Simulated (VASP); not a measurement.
A run of VASP 6.6.1 is set up as follows.

Contents of INCAR:

```
PREC = Accurate
ENCUT = 520
EDIFF = 1E-6
ISMEAR = 0
SIGMA = 0.03
LREAL = F
LASPH = T
NELM = 80
ALGO = Normal
ISIF = 2
LWAVE = F
LCHARG = F
GGA = PE
IVDW = 12
NBANDS = 28
```

The input KPOINTS:

```
regular mesh
0
Gamma
  8 8 6
```

Contents of POSCAR:

```
SnSe
1.0
    4.3627000000      0.0000000000      0.0000000000
    0.0000000000      4.3627000000      0.0000000000
    0.0000000000      0.0000000000      5.9710971824
Sn Se
2 2
Direct
    0.5000000000      0.0000000000      0.2500887432
    0.0000000000      0.5000000000      0.7499112568
    0.5000000000      0.0000000000      0.7499352227
    0.0000000000      0.5000000000      0.2500647773
```

Potentials or basis: VASP PAW PBE potentials, release 64 (Sn_d, Se).

Run with:

```sh
$ cat potpaw_PBE.64/Sn_d/POTCAR potpaw_PBE.64/Se/POTCAR > POTCAR
$ mpirun -np 1 vasp_std > vasp.out
```

(1) Predict the pressure.

(2) What does it give for the band gap on the k mesh?

(3) What does it give for the dispersion energy per atom?

## Answers

(1) -2.8 GPa.

(2) 0.36 eV.

(3) -0.339 eV.

Caveat: semilocal functionals underestimate gaps, and a narrow one can read as zero; spin-orbit coupling is left out, which moves the levels of the heavy elements.

Cost: the PBE+D3(BJ) single point behind this (4 atoms in its input) took 2.3 min of wall time on one MPI rank of virtual AMD Turin. The host was shared with other jobs.
